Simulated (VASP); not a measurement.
# Cu2O (Pn-3m) in VASP: notebook

Runs on Cu2O. Level: PBE. Tasks: single point.

Program: VASP 6.6.1. These are calculated values, not measurements. Logs are shortened: lines on timing, memory, paths and dates and some standing lists are left out, and cuts for length are marked.

**Measured values to compare with.**

From “Importance of surface oxygen vacancies for ultrafast hot carrier relaxation and transport in Cu2O”, 2021, arxiv:2103.03167, for a bulk crystal of Cu2O: band gap 2.17 eV (direct).

The results are compared with them further down.

**1. The cell of the first run**

The structure is cubic, space group Pn-3m (No. 224). The conventional cell has a = 4.298 Å, b = 4.298 Å, c = 4.298 Å, α = 90.00°, β = 90.00°, γ = 90.00°. Cu (site symmetry -3m) has 2 O at 1.86 Å within 2.5 Å. Within 2.5 Å of O (site symmetry -43m) lie 4 Cu at 1.86 Å.

**2. Single point, PBE**

The input, INCAR:

```
PREC     = Accurate       # precision mode
ENCUT    = 600            # plane-wave cutoff, eV
EDIFF    = 1E-6           # SCF threshold, eV
ISMEAR   = 0              # smearing method
SIGMA    = 0.02           # smearing width, eV
LREAL    = False          # projectors in reciprocal space
LASPH    = True           # aspherical terms in the spheres
NELM     = 120            # most SCF steps
ALGO     = Normal         # electronic algorithm
ISIF     = 2              # what is computed and relaxed
LWAVE    = False          # write WAVECAR
LCHARG   = True           # write CHGCAR
GGA      = PE             # functional
LELF     = True           # ELF
LVHAR    = True         
NBANDS   = 37             # bands
GGA_COMPAT= False
```

The input, KPOINTS:

```
regular mesh
0
Gamma
  8 8 8
```

The input, POSCAR:

```
Cu2O
1.0
    4.2982410528      0.0000000000      0.0000000000
    0.0000000000      4.2982410528      0.0000000000
    0.0000000000      0.0000000000      4.2982410528
Cu O
4 2
Direct
    0.2500000000      0.2500000000      0.2500000000
    0.2500000000      0.7500000000      0.7500000000
    0.7500000000      0.7500000000      0.2500000000
    0.7500000000      0.2500000000      0.7500000000
    0.0000000000      0.0000000000      0.0000000000
    0.5000000000      0.5000000000      0.5000000000
```

Potentials or basis: VASP PAW PBE potentials, release 64 (Cu, O).

Command:

```
$ cat potpaw_PBE.64/Cu/POTCAR potpaw_PBE.64/O/POTCAR > POTCAR
$ mpirun -np 1 vasp_std > vasp.out
```

OUTCAR:

```text
PREC = Accurate
   ENCUT = 600
   EDIFF = 1E-6
   ISMEAR = 0
   LREAL = False
   LASPH = True
   NELM = 120
   ISIF = 2
   GGA = PE

 ion  position               nearest neighbor table
   1  0.250  0.250  0.250-   5 1.86   6 1.86
   2  0.250  0.750  0.750-   5 1.86   6 1.86
   3  0.750  0.750  0.250-   5 1.86   6 1.86
   4  0.750  0.250  0.750-   5 1.86   6 1.86
   5  0.000  0.000  0.000-   1 1.86   2 1.86   3 1.86   4 1.86
   6  0.500  0.500  0.500-   1 1.86   2 1.86   3 1.86   4 1.86

  LATTYP: Found a simple cubic cell.
 ALAT       =     4.2982410528

  Lattice vectors:

 A1 = (   4.2982410528,   0.0000000000,   0.0000000000)
 A2 = (   0.0000000000,   4.2982410528,   0.0000000000)
 A3 = (   0.0000000000,   0.0000000000,   4.2982410528)

Analysis of symmetry for initial positions (statically):
=====================================================================
 Subroutine PRICEL returns:
 Original cell was already a primitive cell.

 Routine SETGRP: Setting up the symmetry group for a
 simple cubic supercell.

 Subroutine GETGRP returns: Found 48 space group operations
 (whereof 24 operations were pure point group operations)
 out of a pool of 48 trial point group operations.

The static configuration has the point symmetry T_d .
 The point group associated with its full space group is O_h .

Analysis of symmetry for dynamics (positions and initial velocities):
=====================================================================
 Subroutine PRICEL returns:
 Original cell was already a primitive cell.

 Routine SETGRP: Setting up the symmetry group for a
 simple cubic supercell.

 Subroutine GETGRP returns: Found 48 space group operations
 (whereof 24 operations were pure point group operations)
 out of a pool of 48 trial point group operations.

The dynamic configuration has the point symmetry T_d .
 The point group associated with its full space group is O_h .

 Subroutine INISYM returns: Found 48 space group operations
 (whereof 24 operations are pure point group operations),
 and found     1 'primitive' translations

----------------------------------------------------------------------------------------

                                     Primitive cell

  volume of cell :      79.4095

  direct lattice vectors                    reciprocal lattice vectors
     4.298241053  0.000000000  0.000000000     0.232653308  0.000000000  0.000000000
     0.000000000  4.298241053  0.000000000     0.000000000  0.232653308  0.000000000
     0.000000000  0.000000000  4.298241053     0.000000000  0.000000000  0.232653308

  length of vectors
     4.298241053  4.298241053  4.298241053     0.232653308  0.232653308  0.232653308

  position of ions in fractional coordinates (direct lattice)
     0.250000000  0.250000000  0.250000000
     0.250000000  0.750000000  0.750000000
     0.750000000  0.750000000  0.250000000
     0.750000000  0.250000000  0.750000000
     0.000000000  0.000000000  0.000000000
     0.500000000  0.500000000  0.500000000

  ion indices of the primitive-cell ions
   primitive index   ion index
                 1           1
                 2           2
                 3           3
                 4           4
                 5           5
                 6           6

----------------------------------------------------------------------------------------

 KPOINTS: regular mesh

Automatic generation of k-mesh.
 Grid dimensions read from file:
 generate k-points for:    8    8    8

 Generating k-lattice:

  Cartesian coordinates                     Fractional coordinates (reciprocal lattice)
     0.029081664  0.000000000  0.000000000     0.125000000  0.000000000  0.000000000
     0.000000000  0.029081664  0.000000000     0.000000000  0.125000000  0.000000000
     0.000000000  0.000000000  0.029081664     0.000000000  0.000000000  0.125000000

  Length of vectors
     0.029081664  0.029081664  0.029081664

  Shift w.r.t. Gamma in fractional coordinates (k-lattice)
     0.000000000  0.000000000  0.000000000

 Subroutine IBZKPT returns following result:
 ===========================================

 Found     35 irreducible k-points:

 Following reciprocal coordinates:
            Coordinates               Weight
  0.000000  0.000000  0.000000      1.000000
  0.125000  0.000000  0.000000      6.000000
  0.250000  0.000000  0.000000      6.000000
  0.375000  0.000000  0.000000      6.000000
  0.500000  0.000000  0.000000      3.000000
  0.125000  0.125000  0.000000     12.000000
[... 16 lines left out ...]
  0.375000  0.375000  0.125000     24.000000
  0.500000  0.375000  0.125000     24.000000
 [... further k-points ...]
   k-points           NKPTS =     35   k-points in BZ     NKDIM =     35   number of bands    NBANDS=     37
   number of dos      NEDOS =    301   number of ions     NIONS =      6
   total plane-waves  NPLWV =  46656
   dimension x,y,z NGX =    36 NGY =   36 NGZ =   36
   dimension x,y,z NGXF=    72 NGYF=   72 NGZF=   72
   ions per type =               4   2
   NGX,Y,Z   is equivalent  to a cutoff of  13.92, 13.92, 13.92 a.u.
   NGXF,Y,Z  is equivalent  to a cutoff of  27.85, 27.85, 27.85 a.u.
 SYSTEM =  unknown system
   PREC   = accura    normal or accurate (medium, high low for compatibility)
   ISTART =      0    job   : 0-new  1-cont  2-samecut
   ICHARG =      2    charge: 1-file 2-atom 10-const
   ISPIN  =      1    spin polarized calculation?
   LNONCOLLINEAR =      F non collinear calculations
   LSORBIT =      F    spin-orbit coupling
   LASPH  =      T    aspherical Exc in radial PAW
   ENCUT  =  600.0 eV  44.10 Ry    6.64 a.u.   8.58  8.58  8.58*2*pi/ulx,y,z
   NELM   =    120;   NELMIN=  2; NELMDL= -5     # of ELM steps
   EDIFF  = 0.1E-05   stopping-criterion for ELM
   LREAL  =      F    real-space projection
   EDIFFG = 0.1E-04   stopping-criterion for IOM
   NSW    =      0    number of steps for IOM
   IBRION =     -1    ionic relax: 0-MD 1-quasi-New 2-CG
   NFREE  =      0    steps in history (QN), initial steepest desc. (CG)
   ISIF   =      2    stress and relaxation
   ISYM   =      2    0-nonsym 1-usesym 2-fastsym
   POTIM  = 0.5000    time-step for ionic-motion
   TEBEG  =    0.0;   TEEND  =   0.0 temperature during run
   PSTRESS=    0.0 pullay stress
   NELECT =      56.0000    total number of electrons
   NUPDOWN=      -1.0000    fix difference up-down
   EMIN   =  10.00;   EMAX   =-10.00  energy-range for DOS
   EFERMI =   0.00;   METHOD = LEGACY
   ISMEAR =     0;   SIGMA  =   0.02  broadening in eV -4-tet -1-fermi 0-gaus
   EFERMI_NEDOS =   21; number of points for ismear=-14 and -15
   IALGO  =     38    algorithm
   IMIX   =      4    mixing-type and parameters
     AMIX     =   0.40;   BMIX     =  1.00
     AMIX_MAG =   1.60;   BMIX_MAG =  1.00
  volume/ion in A,a.u.               =      13.23        89.31
  Fermi-wavevector in a.u.,A,eV,Ry     =   1.457181  2.753672 28.890278  2.123376
  Thomas-Fermi vector in A             =   2.574012
   LORBIT       =      0    0 simple, 1 ext, 2 COOP (PROOUT), +10 PAW based schemes
   GGA     = PE    functional components
   LHFCALC =     F    Hartree Fock is set to
   AEXX    =    0.0000 exact exchange contribution
   IVDW    =     0    specifies the selected vdW correction
   LEPSILON=     F    determine dielectric tensor
   LRPA    =     F    only Hartree local field effects (RPA)
 non-spin polarized calculation
 Gauss-broadening in eV      SIGMA  =   0.02
  energy-cutoff  :      600.00
  volume of cell :       79.41
 maximum number of plane-waves:      2680
 NGX is ok and might be reduce to    36
   NGX = 17   NGY = 17   NGZ = 17

 number of electron      55.9999966 magnetization

 Free energy of the ion-electron system (eV)
  ---------------------------------------------------
  ext. energy  EPLUGINS =         0.00000000
  ---------------------------------------------------
  free energy    TOTEN  =       -27.29213536 eV

  energy without entropy =      -27.29213536  energy(sigma->0) =      -27.29213536

 E-fermi :   4.6070     XC(G=0): -10.9016

 val. band max:        4.4754580302   @ k =   0.0000   0.0000   0.0000
 cond. band min:       4.9556315332   @ k =   0.0000   0.0000   0.0000
 fundamental gap:      0.4801735031
 Fermi energy:         4.6070254399

 k-point     1 :       0.0000    0.0000    0.0000
  band No.  band energies     occupation
      1     -15.4653      2.00000
      2     -14.7777      2.00000
      3      -2.5436      2.00000
      4      -2.5436      2.00000
      5      -2.5436      2.00000
      6      -0.2204      2.00000
[... 29 lines left out ...]
     36      13.7204      0.00000
     37      13.7204      0.00000

 k-point     2 :       0.1250    0.0000    0.0000
  band No.  band energies     occupation
      1     -15.4388      2.00000
      2     -14.8032      2.00000
      3      -2.5071      2.00000
      4      -2.4872      2.00000
      5      -2.4872      2.00000
      6      -0.6149      2.00000
[... 29 lines left out ...]
     36      13.3566      0.00000
     37      13.3566      0.00000

 k-point     3 :       0.2500    0.0000    0.0000
  band No.  band energies     occupation
      1     -15.3630      2.00000
      2     -14.8762      2.00000
      3      -2.3944      2.00000
      4      -2.3272      2.00000
      5      -2.3272      2.00000
      6      -1.0802      2.00000
[... 29 lines left out ...]
     36      12.7308      0.00000
     37      12.7308      0.00000
[... 761 lines left out ...]
 k-point    23 :       0.3750    0.3750    0.1250
  band No.  band energies     occupation
      1     -15.1858      2.00000
      2     -15.0133      2.00000
      3      -2.6127      2.00000
      4      -2.4634      2.00000
      5      -1.8959      2.00000
      6      -1.2925      2.00000
[... 29 lines left out ...]
     36      14.0602      0.00000
     37      14.8488      0.00000

 k-point    24 :       0.5000    0.3750    0.1250
  band No.  band energies     occupation
      1     -15.1753      2.00000
      2     -15.0184      2.00000
      3      -2.6064      2.00000
      4      -2.5670      2.00000
      5      -1.8543      2.00000
      6      -1.2985      2.00000
[... 29 lines left out ...]
     36      13.6504      0.00000
     37      14.9360      0.00000

 [... further k-points ...]

------------------------ aborting loop because EDIFF is reached ----------------------------------------

  FORCE on cell =-STRESS in cart. coord.  units (eV):
  Direction    XX          YY          ZZ          XY          YZ          ZX
  --------------------------------------------------------------------------------------
  -------------------------------------------------------------------------------------
  Total        0.3177389      0.3177389      0.3177389     -0.0000000     -0.0000000      0.0000000
  in kB        6.4107465      6.4107465      6.4107465     -0.0000000     -0.0000000      0.0000000
  external PRESSURE =       6.4107465 kB  Pullay stress =       0.0000000 kB

 VOLUME and BASIS-vectors are now :
 -----------------------------------------------------------------------------
  energy-cutoff  :      600.00
  volume of cell :       79.41
      direct lattice vectors                 reciprocal lattice vectors
     4.298241053  0.000000000  0.000000000     0.232653308  0.000000000  0.000000000
     0.000000000  4.298241053  0.000000000     0.000000000  0.232653308  0.000000000
     0.000000000  0.000000000  4.298241053     0.000000000  0.000000000  0.232653308

 POSITION                                       TOTAL-FORCE (eV/Angst)
 -----------------------------------------------------------------------------------
      1.07456      1.07456      1.07456         0.000000     -0.000000      0.000000
      1.07456      3.22368      3.22368        -0.000000      0.000000      0.000000
      3.22368      3.22368      1.07456         0.000000     -0.000000     -0.000000
      3.22368      1.07456      3.22368        -0.000000      0.000000     -0.000000
      0.00000      0.00000      0.00000        -0.000000      0.000000      0.000000
      2.14912      2.14912      2.14912        -0.000000      0.000000      0.000000
 -----------------------------------------------------------------------------------
    total drift:                                0.000000      0.000000      0.000000

  FREE ENERGIE OF THE ION-ELECTRON SYSTEM (eV)
  ---------------------------------------------------
  free  energy   TOTEN  =       -27.2921353577 eV

  energy  without entropy=      -27.2921353577  energy(sigma->0) =      -27.29213536
```

It took 2.8 min on 1 thread of Intel Xeon 8259CL, shared host; peak memory 0.26 GiB.

Results:

| Property | Result |
| --- | --- |
| Free energy | -27.2921 eV |
| Pressure | 0.6 GPa |
| Band gap on the k mesh | 0.48 eV |

Levels at points of the mesh, in eV from the valence-band top:
| k point | band 24 | band 25 | band 26 | band 27 | band 28 | band 29 | band 30 | band 31 | band 32 | band 33 |
| --- | --- | --- | --- | --- | --- | --- | --- | --- | --- | --- |
| (0.00, 0.00, 0.00) | -1.51 | -1.51 | 0.00 | 0.00 | 0.00 | 0.48 | 1.34 | 1.34 | 7.79 | 7.79 |
| (0.50, 0.00, 0.00) | -1.62 | -1.15 | -1.15 | -0.38 | -0.38 | 2.21 | 2.21 | 4.25 | 4.25 | 7.29 |
| (0.50, 0.50, 0.00) | -1.42 | -1.16 | -1.16 | -0.63 | -0.63 | 1.91 | 1.91 | 3.81 | 3.81 | 6.74 |
| (0.50, 0.50, 0.50) | -1.56 | -0.97 | -0.55 | -0.55 | -0.55 | 2.51 | 2.51 | 2.51 | 4.80 | 4.80 |

Caveat: semilocal functionals underestimate gaps, and a narrow one can read as zero.

**3. Single point, PBE**

The input, INCAR:

```
SYSTEM = Cu2O
PREC = Accurate
ENCUT = 600
EDIFF = 1E-6
ISMEAR = 0
SIGMA = 0.02
LREAL = .FALSE.
LASPH = .TRUE.
NELM = 120
ALGO = Normal
ISIF = 2
LWAVE = .FALSE.
LCHARG = .FALSE.
GGA = PE
NBANDS = 37
GGA_COMPAT = .FALSE.
```

The input, KPOINTS:

```
regular mesh
0
G
  8 8 8
  0 0 0
```

POSCAR is that of step 2.

Potentials or basis: VASP PAW PBE potentials, release 64 (Cu, O).

Command:

```
$ cat potpaw_PBE.64/Cu/POTCAR potpaw_PBE.64/O/POTCAR > POTCAR
$ mpirun -np 1 vasp_std > vasp.out
```

Run time: 3.3 min. Hardware: 1 thread of Intel Xeon 8259CL, shared host; peak memory 0.26 GiB.

It converged, with:

- Free energy: -27.2921 eV
- Pressure: 0.6 GPa
- Band gap on the k mesh: 0.48 eV

Levels at points of the mesh, in eV from the valence-band top:
```
           k point  band 24  band 25  band 26  band 27  band 28  band 29  band 30  band 31  band 32  band 33
(0.00, 0.00, 0.00)    -1.51    -1.51     0.00     0.00     0.00     0.48     1.34     1.34     7.79     7.79
(0.50, 0.00, 0.00)    -1.62    -1.15    -1.15    -0.38    -0.38     2.21     2.21     4.25     4.25     7.29
(0.50, 0.50, 0.00)    -1.42    -1.16    -1.16    -0.63    -0.63     1.91     1.91     3.81     3.81     6.74
(0.50, 0.50, 0.50)    -1.56    -0.97    -0.55    -0.55    -0.55     2.51     2.51     2.51     4.80     4.80
```

Caveat: semilocal functionals underestimate gaps, and a narrow one can read as zero.

**4. Single point, PBE (13.63 Å³/atom)**

This run uses another cell than the first one, of 13.63 Å³/atom.

The input, INCAR:

```
  PREC = Accurate
  ENCUT = 600
  EDIFF = 1E-6
  ISMEAR = 0
  SIGMA = 0.02
  LREAL = False
  LASPH = True
  NELM = 120
  ALGO = Normal
  ISIF = 2
  LWAVE = False
  LCHARG = False
  GGA = PE
  NBANDS = 37
  GGA_COMPAT = False
```

The input, KPOINTS:

```
regular mesh
0
Gamma
  8 8 8
```

Edit POSCAR of step 3 so:

```diff
@@ -2,5 +2,5 @@
 1.0
-    4.2982410528      0.0000000000      0.0000000000
-    0.0000000000      4.2982410528      0.0000000000
-    0.0000000000      0.0000000000      4.2982410528
+    4.3408006628      0.0000000000      0.0000000000
+    0.0000000000      4.3408006628      0.0000000000
+    0.0000000000      0.0000000000      4.3408006628
 Cu O
```

Command:

```
$ cat potpaw_PBE.64/Cu/POTCAR potpaw_PBE.64/O/POTCAR > POTCAR
$ mpirun -np 1 vasp_std > vasp.out
```

It took 3 min on 1 thread of Intel Xeon 8259CL, shared host; peak memory 0.26 GiB.

Results (log left out):

| Item | Value |
| --- | --- |
| Free energy | -27.2812 eV |
| Pressure | -2.5 GPa |
| Band gap on the k mesh | 0.42 eV |

Levels at points of the mesh, in eV from the valence-band top:
| k point | band 26 | band 27 | band 28 | band 29 | band 30 | band 31 |
| --- | --- | --- | --- | --- | --- | --- |
| (0.00, 0.00, 0.00) | 0.00 | 0.00 | 0.00 | 0.42 | 1.44 | 1.44 |
| (0.50, 0.00, 0.00) | -1.10 | -0.36 | -0.36 | 2.14 | 2.14 | 4.27 |
| (0.50, 0.50, 0.00) | -1.11 | -0.60 | -0.60 | 1.90 | 1.90 | 3.75 |
| (0.50, 0.50, 0.50) | -0.53 | -0.53 | -0.53 | 2.55 | 2.55 | 2.55 |

Caveat: semilocal functionals underestimate gaps, and a narrow one can read as zero.

**5. How close it comes**

Step 2. Against the measured gap of Cu2O, 2.17 eV (direct; quoted in “Importance of surface oxygen vacancies for ultrafast hot carrier relaxation and transport in Cu2O”, 2021, arxiv:2103.03167), the calculated 0.48 eV is off by -1.69 eV. So large a miss can be the level of theory's own, or it may mean another phase, state or a wrong row. The value is that of PBE on a finite k mesh, which can miss the band edges, without temperature or zero-point motion. Semilocal functionals fall short of measured gaps as a rule.

Step 3. A measured gap of Cu2O is 2.17 eV (direct; quoted in “Importance of surface oxygen vacancies for ultrafast hot carrier relaxation and transport in Cu2O”, 2021, arxiv:2103.03167); the calculated 0.48 eV misses it by -1.69 eV. So large a miss can be the level of theory's own, or it may mean another phase, state or a wrong row. The value is that of PBE on a finite k mesh, which can miss the band edges, without temperature or zero-point motion. Semilocal functionals fall short of measured gaps as a rule.
